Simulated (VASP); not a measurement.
# AlN (P1) in VASP: notebook

AlN is run at these levels: PBE; tasks: single point.

All numbers are computed with VASP 6.6.1; they aren't measurements. Logs are shortened: lines on timing, memory, paths and dates and some standing lists are left out, and cuts for length are marked.

## Step 1: The cell of the first run

The typed cell holds 4 atoms: a = 3.152 Å, b = 3.097 Å, c = 5.042 Å, α = 89.87°, β = 89.95°, γ = 120.34°.

## Step 2: Single point, PBE (atoms moved at random and the cell strained at random)

Contents of INCAR:

```
SYSTEM = AlN
PREC = Accurate
ENCUT = 520
EDIFF = 1E-6
ISMEAR = 0
SIGMA = 0.05
LREAL = .FALSE.
LASPH = .TRUE.
NELM = 80
ALGO = Normal
ISIF = 2
LWAVE = .FALSE.
LCHARG = .FALSE.
GGA = PE
NBANDS = 16
```

Contents of KPOINTS:

```
Automatic mesh
0
G
  12 12 6
  0 0 0
```

Contents of POSCAR:

```
AlN
1.0
    3.1518346087      0.0065496904      0.0012822858
   -1.5702451061      2.6695937181      0.0034709397
    0.0020555884      0.0076117149      5.0416565887
Al N
2 2
Direct
    0.3458141978      0.6407119031      0.0287187346
    0.6461462224      0.3984791163      0.4735015008
    0.3806952621      0.7091457122      0.3756955386
    0.6273443177      0.2516632685      0.8920842260
```

Potentials or basis: VASP PAW PBE potentials, release 64 (Al, N).

Started as:

```sh
$ cat potpaw_PBE.64/Al/POTCAR potpaw_PBE.64/N/POTCAR > POTCAR
$ mpirun -np 1 vasp_std > vasp.out
```

OUTCAR:

```text
SYSTEM = AlN
   PREC = Accurate
   ENCUT = 520
   EDIFF = 1E-6
   ISMEAR = 0
   LREAL = .FALSE.
   LASPH = .TRUE.
   NELM = 80
   ISIF = 2
   GGA = PE

 ion  position               nearest neighbor table
   1  0.346  0.641  0.029-   3 1.76   4 1.77   4 1.95   4 2.07   2 2.68   2 2.96   2 3.04   2 3.16

   2  0.646  0.398  0.474-   3 1.64   3 1.92   3 2.07   4 2.15   1 2.68   1 2.96   1 3.04   1 3.16

   3  0.381  0.709  0.376-   2 1.64   1 1.76   2 1.92   2 2.07
   4  0.627  0.252  0.892-   1 1.77   1 1.95   1 2.07   2 2.15

  LATTYP: Found a triclinic cell.
 ALAT       =     3.1085674338
 B/A-ratio  =     1.0139209594
 C/A-ratio  =     1.6218605068
 COS(alpha) =     0.0008176933
 COS(beta)  =     0.0030362564
 COS(gamma) =     0.5105725030

  Lattice vectors:

 A1 = (  -1.5815895026,  -2.6761434085,  -0.0047532255)
 A2 = (  -3.1518346087,  -0.0065496904,  -0.0012822858)
 A3 = (  -0.0020555884,  -0.0076117149,  -5.0416565887)

Analysis of symmetry for initial positions (statically):
=====================================================================
 Subroutine PRICEL returns:
 Original cell was already a primitive cell.

 Routine SETGRP: Setting up the symmetry group for a
 triclinic supercell.

 Subroutine GETGRP returns: Found  1 space group operations
 (whereof  1 operations were pure point group operations)
 out of a pool of  2 trial point group operations.

The static configuration has the point symmetry C_1 .

Analysis of symmetry for dynamics (positions and initial velocities):
=====================================================================
 Subroutine PRICEL returns:
 Original cell was already a primitive cell.

 Routine SETGRP: Setting up the symmetry group for a
 triclinic supercell.

 Subroutine GETGRP returns: Found  1 space group operations
 (whereof  1 operations were pure point group operations)
 out of a pool of  2 trial point group operations.

The dynamic configuration has the point symmetry C_1 .

 Subroutine INISYM returns: Found  1 space group operations
 (whereof  1 operations are pure point group operations),
 and found     1 'primitive' translations

----------------------------------------------------------------------------------------

                                     Primitive cell

  volume of cell :      42.4728

  direct lattice vectors                    reciprocal lattice vectors
     3.151834609  0.006549690  0.001282286     0.316888363  0.186393092 -0.000410612
    -1.570245106  2.669593718  0.003470940    -0.000777239  0.374132400 -0.000564535
     0.002055588  0.007611715  5.041656589    -0.000080062 -0.000304979  0.198347997

  length of vectors
     3.151841675  3.097161985  5.041662754     0.367642201  0.374133633  0.198348248

  position of ions in fractional coordinates (direct lattice)
     0.345814198  0.640711903  0.028718735
     0.646146222  0.398479116  0.473501501
     0.380695262  0.709145712  0.375695539
     0.627344318  0.251663269  0.892084226

  ion indices of the primitive-cell ions
   primitive index   ion index
                 1           1
                 2           2
                 3           3
                 4           4

----------------------------------------------------------------------------------------

 KPOINTS: Automatic mesh

Automatic generation of k-mesh.
 Grid dimensions read from file:
 generate k-points for:   12   12    6

 Generating k-lattice:

  Cartesian coordinates                     Fractional coordinates (reciprocal lattice)
     0.026407364  0.015532758 -0.000034218     0.083333333  0.000000000  0.000000000
    -0.000064770  0.031177700 -0.000047045     0.000000000  0.083333333  0.000000000
    -0.000013344 -0.000050830  0.033058000    -0.000000000 -0.000000000  0.166666667

  Length of vectors
     0.030636850  0.031177803  0.033058041

  Shift w.r.t. Gamma in fractional coordinates (k-lattice)
     0.000000000  0.000000000  0.000000000

 Subroutine IBZKPT returns following result:
 ===========================================

 Found    436 irreducible k-points:

 Following reciprocal coordinates:
            Coordinates               Weight
  0.000000  0.000000  0.000000      1.000000
  0.083333  0.000000 -0.000000      2.000000
  0.166667  0.000000  0.000000      2.000000
  0.250000 -0.000000 -0.000000      2.000000
  0.333333  0.000000 -0.000000      2.000000
  0.416667  0.000000  0.000000      2.000000
[... 16 lines left out ...]
  0.250000  0.166667  0.000000      2.000000
  0.333333  0.166667 -0.000000      2.000000
 [... further k-points ...]
   k-points           NKPTS =    436   k-points in BZ     NKDIM =    436   number of bands    NBANDS=     16
   number of dos      NEDOS =    301   number of ions     NIONS =      4
   total plane-waves  NPLWV =  23040
   dimension x,y,z NGX =    24 NGY =   24 NGZ =   40
   dimension x,y,z NGXF=    48 NGYF=   48 NGZF=   80
   ions per type =               2   2
   NGX,Y,Z   is equivalent  to a cutoff of  12.66, 12.88, 13.19 a.u.
   NGXF,Y,Z  is equivalent  to a cutoff of  25.32, 25.76, 26.38 a.u.
 SYSTEM =  AlN
   PREC   = accura    normal or accurate (medium, high low for compatibility)
   ISTART =      0    job   : 0-new  1-cont  2-samecut
   ICHARG =      2    charge: 1-file 2-atom 10-const
   ISPIN  =      1    spin polarized calculation?
   LNONCOLLINEAR =      F non collinear calculations
   LSORBIT =      F    spin-orbit coupling
   LASPH  =      T    aspherical Exc in radial PAW
   ENCUT  =  520.0 eV  38.22 Ry    6.18 a.u.   5.86  5.76  9.37*2*pi/ulx,y,z
   NELM   =     80;   NELMIN=  2; NELMDL= -5     # of ELM steps
   EDIFF  = 0.1E-05   stopping-criterion for ELM
   LREAL  =      F    real-space projection
   EDIFFG = 0.1E-04   stopping-criterion for IOM
   NSW    =      0    number of steps for IOM
   IBRION =     -1    ionic relax: 0-MD 1-quasi-New 2-CG
   NFREE  =      0    steps in history (QN), initial steepest desc. (CG)
   ISIF   =      2    stress and relaxation
   ISYM   =      2    0-nonsym 1-usesym 2-fastsym
   POTIM  = 0.5000    time-step for ionic-motion
   TEBEG  =    0.0;   TEEND  =   0.0 temperature during run
   PSTRESS=    0.0 pullay stress
   NELECT =      16.0000    total number of electrons
   NUPDOWN=      -1.0000    fix difference up-down
   EMIN   =  10.00;   EMAX   =-10.00  energy-range for DOS
   EFERMI =   0.00;   METHOD = LEGACY
   ISMEAR =     0;   SIGMA  =   0.05  broadening in eV -4-tet -1-fermi 0-gaus
   EFERMI_NEDOS =   21; number of points for ismear=-14 and -15
   IALGO  =     38    algorithm
   IMIX   =      4    mixing-type and parameters
     AMIX     =   0.40;   BMIX     =  1.00
     AMIX_MAG =   1.60;   BMIX_MAG =  1.00
  volume/ion in A,a.u.               =      10.62        71.66
  Fermi-wavevector in a.u.,A,eV,Ry     =   1.182345  2.234309 19.020140  1.397941
  Thomas-Fermi vector in A             =   2.318601
   LORBIT       =      0    0 simple, 1 ext, 2 COOP (PROOUT), +10 PAW based schemes
   GGA     = PE    functional components
   LHFCALC =     F    Hartree Fock is set to
   AEXX    =    0.0000 exact exchange contribution
   IVDW    =     0    specifies the selected vdW correction
   LEPSILON=     F    determine dielectric tensor
   LRPA    =     F    only Hartree local field effects (RPA)
 non-spin polarized calculation
 Gauss-broadening in eV      SIGMA  =   0.05
  energy-cutoff  :      520.00
  volume of cell :       42.47
 maximum number of plane-waves:      1166
   NGX = 11   NGY = 11   NGZ = 19

 number of electron      16.0000000 magnetization

 Free energy of the ion-electron system (eV)
  ---------------------------------------------------
  ext. energy  EPLUGINS =         0.00000000
  ---------------------------------------------------
  free energy    TOTEN  =       -28.08701944 eV

  energy without entropy =      -28.08701944  energy(sigma->0) =      -28.08701944

 E-fermi :   6.8562     XC(G=0): -10.8239

 val. band max:        6.6136280062   @ k =   0.0000  -0.0000   0.5000
 cond. band min:       9.5186626220   @ k =   0.0000   0.0000   0.0000
 fundamental gap:      2.9050346158
 Fermi energy:         6.8561579748

 k-point     1 :       0.0000    0.0000    0.0000
  band No.  band energies     occupation
      1      -9.5985      2.00000
      2      -6.7712      2.00000
      3      -0.0198      2.00000
      4       3.8949      2.00000
      5       4.7721      2.00000
      6       5.9728      2.00000
[... 8 lines left out ...]
     15      18.6827      0.00000
     16      19.8341      0.00000

 k-point     2 :       0.0833    0.0000   -0.0000
  band No.  band energies     occupation
      1      -9.5202      2.00000
      2      -6.7160      2.00000
      3       0.0774      2.00000
      4       3.7467      2.00000
      5       4.3957      2.00000
      6       5.9126      2.00000
[... 8 lines left out ...]
     15      18.8175      0.00000
     16      19.4897      0.00000

 k-point     3 :       0.1667    0.0000    0.0000
  band No.  band energies     occupation
      1      -9.2949      2.00000
      2      -6.5609      2.00000
      3       0.3611      2.00000
      4       3.0335      2.00000
      5       3.8952      2.00000
      6       5.2965      2.00000
[... 8 lines left out ...]
     15      18.4658      0.00000
     16      19.5369      0.00000

 k-point     4 :       0.2500   -0.0000   -0.0000
  band No.  band energies     occupation
      1      -8.9545      2.00000
      2      -6.3391      2.00000
      3       0.8026      2.00000
      4       1.9316      2.00000
      5       3.5995      2.00000
      6       4.3389      2.00000
[... 8 lines left out ...]
     15      19.0644      0.00000
     16      19.4651      0.00000
[... 324 lines left out ...]
 k-point    22 :       0.1667    0.1667   -0.0000
  band No.  band energies     occupation
      1      -8.7332      2.00000
      2      -6.2309      2.00000
      3       1.1067      2.00000
      4       1.9178      2.00000
      5       2.7939      2.00000
      6       4.0360      2.00000
[... 8 lines left out ...]
     15      18.4608      0.00000
     16      20.3279      0.00000

 k-point    23 :       0.2500    0.1667    0.0000
  band No.  band energies     occupation
      1      -8.3737      2.00000
      2      -6.0322      2.00000
      3       1.0683      2.00000
      4       1.6798      2.00000
      5       2.4299      2.00000
      6       3.5371      2.00000
[... 8 lines left out ...]
     15      18.5561      0.00000
     16      20.6597      0.00000

 k-point    24 :       0.3333    0.1667   -0.0000
  band No.  band energies     occupation
      1      -8.0784      2.00000
      2      -5.8846      2.00000
      3       0.4614      2.00000
      4       2.1380      2.00000
      5       2.3065      2.00000
      6       3.0914      2.00000
[... 8 lines left out ...]
     15      18.8932      0.00000
     16      20.5521      0.00000

 [... further k-points ...]
[... 5 lines left out ...]
  --------------------------------------------------------------------------------------
  -------------------------------------------------------------------------------------
  Total        2.7060640      4.3590786      3.0617654     -4.0537813     -2.4473841      2.3181507
  in kB      102.0792220    164.4348983    115.4971317   -152.9183519    -92.3211974     87.4462032
  external PRESSURE =     127.3370840 kB  Pullay stress =       0.0000000 kB

 VOLUME and BASIS-vectors are now :
 -----------------------------------------------------------------------------
  energy-cutoff  :      520.00
  volume of cell :       42.47
      direct lattice vectors                 reciprocal lattice vectors
     3.151834609  0.006549690  0.001282286     0.316888363  0.186393092 -0.000410612
    -1.570245106  2.669593718  0.003470940    -0.000777239  0.374132400 -0.000564535
     0.002055588  0.007611715  5.041656589    -0.000080062 -0.000304979  0.198347997

 POSITION                                       TOTAL-FORCE (eV/Angst)
 -----------------------------------------------------------------------------------
      0.08393      1.71292      0.14746        -0.685630     -2.076111     -4.161720
      1.41181      1.07161      2.38944         5.915047     -3.484902      4.205125
      0.08713      1.89848      1.89708        -5.354875      2.305118      0.749733
      1.58395      0.68274      4.49926         0.125459      3.255894     -0.793138
 -----------------------------------------------------------------------------------
    total drift:                               -0.000183     -0.000120      0.000631

  FREE ENERGIE OF THE ION-ELECTRON SYSTEM (eV)
  ---------------------------------------------------
  free  energy   TOTEN  =       -28.0870194424 eV

  energy  without entropy=      -28.0870194424  energy(sigma->0) =      -28.08701944
```

Wall time 5.7 min (1 thread of Oxide Virtual Turin-like, shared host); peak memory 0.31 GiB.

What came out:

| Item | Value |
| --- | --- |
| Free energy | -28.0870 eV |
| Pressure | 12.7 GPa |
| Largest force | 8.051 eV/Å |
| Band gap on the k mesh | 2.91 eV (least direct gap 2.91 eV) |

Forces in eV/Å, atoms in the order of the input:
```
Al  -0.686 -2.076 -4.162
Al   5.915 -3.485  4.205
N   -5.355  2.305  0.750
N    0.125  3.256 -0.793
```

Caveat: the cell differs from its parent crystal (atoms moved at random and the cell strained at random); the stress differs along the axes, from 10 to 16 GPa; forces of over 1 eV/Å act on the atoms, so gaps and moduli don't describe the material at rest.

(Part 1 of 2 ends here.)
